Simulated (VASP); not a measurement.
# Te2Mo in VASP: single point with PBEsol

Aim: the single point of Te2Mo with PBEsol.

All numbers are computed with VASP 6.6.1; they aren't measurements. Logs are shortened: lines on timing, memory, paths and dates and some standing lists are left out, and cuts for length are marked.

### 1 The cell of the first run

The cell holds a slab with vacuum, 12 atoms: a = 3.493 Å, b = 3.493 Å, c = 37.516 Å, α = 90.00°, β = 90.00°, γ = 120.00°.

### 2 Single point, PBEsol (atom 1 (Te) moved by +0.680 Å along x and +0.680 Å along [0 0 1])

INCAR

```
  PREC = Accurate
  ENCUT = 520
  EDIFF = 1E-6
  ISMEAR = 0
  SIGMA = 0.05
  LREAL = False
  LASPH = True
  NELM = 100
  ALGO = Normal
  ISIF = 2
  LWAVE = False
  LCHARG = False
  GGA = PS
  NBANDS = 64
```

KPOINTS

```
Automatic mesh
0
Gamma
  9 9 1
```

POSCAR

```
Te2Mo
1.0
    3.4932091909      0.0000000000      0.0000000000
   -1.7466045954      3.0252079000      0.0000000000
    0.0000000000      0.0000000000     37.5161156315
Te Mo
8 4
Direct
    0.5504521508      0.8256086723      0.8765680681
    0.3333333333      0.6666666667      0.2318351738
    0.6666666667      0.3333333333      0.6719958813
    0.6666666667      0.3333333333      0.0453069351
    0.6666666667      0.3333333333      0.7681648262
    0.6666666667      0.3333333333      0.1415574758
    0.3333333333      0.6666666667      0.9546930649
    0.3333333333      0.6666666667      0.3280041187
    0.3333333333      0.6666666667      0.7200184287
    0.3333333333      0.6666666667      0.0934314856
    0.6666666667      0.3333333333      0.9065685144
    0.6666666667      0.3333333333      0.2799815713
```

Potentials or basis: VASP PAW PBE potentials, release 64 (Te, Mo_sv).

On the command line:

```sh
cat potpaw_PBE.64/Te/POTCAR potpaw_PBE.64/Mo_sv/POTCAR > POTCAR
mpirun -np 1 vasp_std > vasp.out
```

OUTCAR:

```text
PREC = Accurate
   ENCUT = 520
   EDIFF = 1E-6
   ISMEAR = 0
   LREAL = False
   LASPH = True
   NELM = 100
   ISIF = 2
   GGA = PS

 ion  position               nearest neighbor table
   1  0.550  0.826  0.877-  11 1.96  11 2.26  11 2.91   7 3.01  11 3.56
   2  0.333  0.667  0.232-  12 2.71  12 2.71  12 2.71   8 3.61
   3  0.667  0.333  0.672-   9 2.70   9 2.70   9 2.70   5 3.61
   4  0.667  0.333  0.045-  10 2.71  10 2.71  10 2.71   6 3.61
   5  0.667  0.333  0.768-   9 2.71   9 2.71   9 2.71   3 3.61
   6  0.667  0.333  0.142-  10 2.71  10 2.71  10 2.71   4 3.61
   7  0.333  0.667  0.955-  11 2.71  11 2.71  11 2.71   1 3.01
   8  0.333  0.667  0.328-  12 2.70  12 2.70  12 2.70   2 3.61
   9  0.333  0.667  0.720-   3 2.70   3 2.70   3 2.70   5 2.71   5 2.71   5 2.71
  10  0.333  0.667  0.093-   4 2.71   4 2.71   4 2.71   6 2.71   6 2.71   6 2.71
  11  0.667  0.333  0.907-   1 1.96   1 2.26   7 2.71   7 2.71   7 2.71   1 2.91   1 3.56
  12  0.667  0.333  0.280-   8 2.70   8 2.70   8 2.70   2 2.71   2 2.71   2 2.71

  LATTYP: Found a hexagonal cell.
 ALAT       =     3.4932091909
 C/A-ratio  =    10.7397277350

  Lattice vectors:

 A1 = (   3.4932091909,   0.0000000000,   0.0000000000)
 A2 = (  -1.7466045954,   3.0252079000,   0.0000000000)
 A3 = (   0.0000000000,   0.0000000000,  37.5161156315)

Analysis of symmetry for initial positions (statically):
=====================================================================
 Subroutine PRICEL returns:
 Original cell was already a primitive cell.

 Routine SETGRP: Setting up the symmetry group for a
 hexagonal supercell.

 Subroutine GETGRP returns: Found  1 space group operations
 (whereof  1 operations were pure point group operations)
 out of a pool of 24 trial point group operations.

The static configuration has the point symmetry C_1 .

Analysis of symmetry for dynamics (positions and initial velocities):
=====================================================================
 Subroutine PRICEL returns:
 Original cell was already a primitive cell.

 Routine SETGRP: Setting up the symmetry group for a
 hexagonal supercell.

 Subroutine GETGRP returns: Found  1 space group operations
 (whereof  1 operations were pure point group operations)
 out of a pool of 24 trial point group operations.

The dynamic configuration has the point symmetry C_1 .

 Subroutine INISYM returns: Found  1 space group operations
 (whereof  1 operations are pure point group operations),
 and found     1 'primitive' translations

----------------------------------------------------------------------------------------

                                     Primitive cell

  volume of cell :     396.4585

  direct lattice vectors                    reciprocal lattice vectors
     3.493209191  0.000000000  0.000000000     0.286269715  0.165277897  0.000000000
    -1.746604595  3.025207900  0.000000000     0.000000000  0.330555794  0.000000000
     0.000000000  0.000000000 37.516115631     0.000000000  0.000000000  0.026655212

  length of vectors
     3.493209191  3.493209191 37.516115631     0.330555794  0.330555794  0.026655212

  position of ions in fractional coordinates (direct lattice)
     0.550452151  0.825608672  0.876568068
     0.333333333  0.666666667  0.231835174
     0.666666667  0.333333333  0.671995881
     0.666666667  0.333333333  0.045306935
     0.666666667  0.333333333  0.768164826
     0.666666667  0.333333333  0.141557476
     0.333333333  0.666666667  0.954693065
     0.333333333  0.666666667  0.328004119
     0.333333333  0.666666667  0.720018429
     0.333333333  0.666666667  0.093431486
     0.666666667  0.333333333  0.906568514
     0.666666667  0.333333333  0.279981571

  ion indices of the primitive-cell ions
   primitive index   ion index
                 1           1
                 2           2
                 3           3
                 4           4
                 5           5
                 6           6
                 7           7
                 8           8
                 9           9
                10          10
                11          11
                12          12

----------------------------------------------------------------------------------------

 KPOINTS: Automatic mesh

Automatic generation of k-mesh.
 Grid dimensions read from file:
 generate k-points for:    9    9    1

 Generating k-lattice:

  Cartesian coordinates                     Fractional coordinates (reciprocal lattice)
     0.031807746  0.018364211  0.000000000     0.111111111 -0.000000000  0.000000000
     0.000000000  0.036728422  0.000000000     0.000000000  0.111111111  0.000000000
     0.000000000  0.000000000  0.026655212     0.000000000  0.000000000  1.000000000

  Length of vectors
     0.036728422  0.036728422  0.026655212

  Shift w.r.t. Gamma in fractional coordinates (k-lattice)
     0.000000000  0.000000000  0.000000000

 Subroutine IBZKPT returns following result:
 ===========================================

 Found     41 irreducible k-points:

 Following reciprocal coordinates:
            Coordinates               Weight
  0.000000  0.000000  0.000000      1.000000
  0.111111  0.000000  0.000000      2.000000
  0.000000  0.111111  0.000000      2.000000
 -0.111111  0.111111  0.000000      2.000000
  0.222222  0.000000  0.000000      2.000000
  0.000000  0.222222  0.000000      2.000000
[... 16 lines left out ...]
  0.333333  0.111111  0.000000      2.000000
 -0.111111  0.444444  0.000000      2.000000
 [... further k-points ...]
   k-points           NKPTS =     41   k-points in BZ     NKDIM =     41   number of bands    NBANDS=     64
   number of dos      NEDOS =    301   number of ions     NIONS =     12
   total plane-waves  NPLWV = 219520
   dimension x,y,z NGX =    28 NGY =   28 NGZ =  280
   dimension x,y,z NGXF=    56 NGYF=   56 NGZF=  560
   ions per type =               8   4
   NGX,Y,Z   is equivalent  to a cutoff of  13.33, 13.33, 12.41 a.u.
   NGXF,Y,Z  is equivalent  to a cutoff of  26.65, 26.65, 24.82 a.u.
 SYSTEM =  unknown system
   PREC   = accura    normal or accurate (medium, high low for compatibility)
   ISTART =      0    job   : 0-new  1-cont  2-samecut
   ICHARG =      2    charge: 1-file 2-atom 10-const
   ISPIN  =      1    spin polarized calculation?
   LNONCOLLINEAR =      F non collinear calculations
   LSORBIT =      F    spin-orbit coupling
   LASPH  =      T    aspherical Exc in radial PAW
   ENCUT  =  520.0 eV  38.22 Ry    6.18 a.u.   6.50  6.50 69.76*2*pi/ulx,y,z
   NELM   =    100;   NELMIN=  2; NELMDL= -5     # of ELM steps
   EDIFF  = 0.1E-05   stopping-criterion for ELM
   LREAL  =      F    real-space projection
   EDIFFG = 0.1E-04   stopping-criterion for IOM
   NSW    =      0    number of steps for IOM
   IBRION =     -1    ionic relax: 0-MD 1-quasi-New 2-CG
   NFREE  =      0    steps in history (QN), initial steepest desc. (CG)
   ISIF   =      2    stress and relaxation
   ISYM   =      2    0-nonsym 1-usesym 2-fastsym
   POTIM  = 0.5000    time-step for ionic-motion
   TEBEG  =    0.0;   TEEND  =   0.0 temperature during run
   PSTRESS=    0.0 pullay stress
   NELECT =     104.0000    total number of electrons
   NUPDOWN=      -1.0000    fix difference up-down
   EMIN   =  10.00;   EMAX   =-10.00  energy-range for DOS
   EFERMI =   0.00;   METHOD = LEGACY
   ISMEAR =     0;   SIGMA  =   0.05  broadening in eV -4-tet -1-fermi 0-gaus
   EFERMI_NEDOS =   21; number of points for ismear=-14 and -15
   IALGO  =     38    algorithm
   IMIX   =      4    mixing-type and parameters
     AMIX     =   0.40;   BMIX     =  1.00
     AMIX_MAG =   1.60;   BMIX_MAG =  1.00
  volume/ion in A,a.u.               =      33.04       222.95
  Fermi-wavevector in a.u.,A,eV,Ry     =   1.047981  1.980397 14.942789  1.098264
  Thomas-Fermi vector in A             =   2.182884
   LORBIT       =      0    0 simple, 1 ext, 2 COOP (PROOUT), +10 PAW based schemes
   GGA     = PS    functional components
   LHFCALC =     F    Hartree Fock is set to
   AEXX    =    0.0000 exact exchange contribution
   IVDW    =     0    specifies the selected vdW correction
   LEPSILON=     F    determine dielectric tensor
   LRPA    =     F    only Hartree local field effects (RPA)
 non-spin polarized calculation
 Gauss-broadening in eV      SIGMA  =   0.05
  energy-cutoff  :      520.00
  volume of cell :      396.46
 maximum number of plane-waves:     10795
 NGX is ok and might be reduce to    28

 number of electron     103.9999997 magnetization

 Free energy of the ion-electron system (eV)
  ---------------------------------------------------
  ext. energy  EPLUGINS =         0.00000000
  ---------------------------------------------------
  free energy    TOTEN  =       -70.37547563 eV

  energy without entropy =      -70.37418149  energy(sigma->0) =      -70.37482856

 E-fermi :   5.4640     XC(G=0):  -8.1401

 val. band max:        5.4401899460   @ k =   0.4444   0.4444   0.0000
 cond. band min:       5.5745318947   @ k =   0.2222   0.3333   0.0000
 fundamental gap:      0.1343419487
 Fermi energy:         5.4639859145

 k-point     1 :       0.0000    0.0000    0.0000
  band No.  band energies     occupation
      1     -56.0432      2.00000
      2     -55.6933      2.00000
      3     -55.6012      2.00000
      4     -55.3184      2.00000
      5     -30.2573      2.00000
      6     -30.2023      2.00000
[... 56 lines left out ...]
     63       8.1938      0.00000
     64       8.3717      0.00000

 k-point     2 :       0.1111    0.0000    0.0000
  band No.  band energies     occupation
      1     -56.0419      2.00000
      2     -55.6920      2.00000
      3     -55.5999      2.00000
      4     -55.3167      2.00000
      5     -30.2536      2.00000
      6     -30.2045      2.00000
[... 56 lines left out ...]
     63       7.9471      0.00000
     64       8.1243      0.00000

 k-point     3 :       0.0000    0.1111    0.0000
  band No.  band energies     occupation
      1     -56.0419      2.00000
      2     -55.6920      2.00000
      3     -55.5999      2.00000
      4     -55.3145      2.00000
      5     -30.2536      2.00000
      6     -30.2300      2.00000
[... 1396 lines left out ...]
     63       7.8278      0.00000
     64       8.0313      0.00000

 k-point    24 :      -0.1111    0.4444    0.0000
  band No.  band energies     occupation
      1     -56.0331      2.00000
      2     -55.6832      2.00000
      3     -55.5911      2.00000
      4     -55.2870      2.00000
      5     -30.4460      2.00000
      6     -30.2282      2.00000
[... 56 lines left out ...]
     63       7.7565      0.00000
     64       7.9210      0.00000

 [... further k-points ...]

------------------------ aborting loop because EDIFF is reached ----------------------------------------

  FORCE on cell =-STRESS in cart. coord.  units (eV):
  Direction    XX          YY          ZZ          XY          YZ          ZX
  --------------------------------------------------------------------------------------
  -------------------------------------------------------------------------------------
  Total       10.6792490     40.6673996     25.8320976    -17.1127905     17.4530644     -2.4729305
  in kB       43.1572347    164.3460609    104.3932862    -69.1566154     70.5317384     -9.9936656
  external PRESSURE =     103.9655272 kB  Pullay stress =       0.0000000 kB

 VOLUME and BASIS-vectors are now :
 -----------------------------------------------------------------------------
  energy-cutoff  :      520.00
  volume of cell :      396.46
      direct lattice vectors                 reciprocal lattice vectors
     3.493209191  0.000000000  0.000000000     0.286269715  0.165277897  0.000000000
    -1.746604595  3.025207900  0.000000000     0.000000000  0.330555794  0.000000000
     0.000000000  0.000000000 37.516115631     0.000000000  0.000000000  0.026655212

 POSITION                                       TOTAL-FORCE (eV/Angst)
 -----------------------------------------------------------------------------------
      0.48083      2.49764     32.88543         1.476276    -15.648021    -19.778380
     -0.00000      2.01681      8.69756         0.000114      0.000062     -0.045367
      1.74660      1.00840     25.21068        -0.001994     -0.001186     -0.042418
      1.74660      1.00840      1.69974        -0.002475     -0.003122     -0.057268
      1.74660      1.00840     28.81856        -0.000417     -0.002701      0.094512
      1.74660      1.00840      5.31069         0.002221      0.001020      0.026103
     -0.00000      2.01681     35.81638        -0.452063     -0.091981      2.268407
     -0.00000      2.01681     12.30544         0.000109      0.000078      0.025555
     -0.00000      2.01681     27.01229         0.002419      0.003722      0.063732
     -0.00000      2.01681      3.50519        -0.001267      0.001793      0.020774
      1.74660      1.00840     34.01093        -1.022729     15.740464     17.406075
      1.74660      1.00840     10.50382        -0.000194     -0.000127      0.018274
 -----------------------------------------------------------------------------------
    total drift:                                0.000118     -0.000056     -0.002854

  FREE ENERGIE OF THE ION-ELECTRON SYSTEM (eV)
  ---------------------------------------------------
  free  energy   TOTEN  =       -70.3754756292 eV

  energy  without entropy=      -70.3741814935  energy(sigma->0) =      -70.37482856
```

Run time: 43 min. Hardware: 1 thread of AMD EPYC 9R45 (Zen 5), shared host; peak memory 1 GiB.

Results:

```yaml
Free_energy: -70.3755 eV
Largest_force: 25.263 eV/Å
Band_gap_on_the_k_mesh: zero (bands 52 and 53 overlap by 1.50 eV)
```

Forces in eV/Å, atoms in the order of the input:
```
Te    1.476 -15.648 -19.778
Te    0.000   0.000  -0.045
Te   -0.002  -0.001  -0.042
Te   -0.002  -0.003  -0.057
Te    0.000  -0.003   0.095
Te    0.002   0.001   0.026
Te   -0.452  -0.092   2.268
Te    0.000   0.000   0.026
Mo    0.002   0.004   0.064
Mo   -0.001   0.002   0.021
Mo   -1.023  15.740  17.406
Mo    0.000   0.000   0.018
```

Levels at points of the mesh, in eV from the Fermi level:
| k point | band 48 | band 49 | band 50 | band 51 | band 52 | band 53 | band 54 | band 55 | band 56 | band 57 |
| --- | --- | --- | --- | --- | --- | --- | --- | --- | --- | --- |
| (0.00, 0.00, 0.00) | -1.37 | -1.26 | -0.80 | -0.51 | 0.81 | 1.24 | 2.10 | 2.29 | 2.29 | 2.59 |

Caveat: the cell differs from its parent crystal (atom 1 (Te) moved by +0.680 Å along x and +0.680 Å along [0 0 1]); atoms lie so close that the PAW spheres overlap strongly, which falsifies energies and pressures; there is no dipole correction, which matters where the two faces differ; the PAW data sets were made with another functional, which shifts forces and pressure a little; spin-orbit coupling is left out, which moves the levels of the heavy elements.

The gap in the log of VASP goes by the Fermi energy; the results here count the filled bands.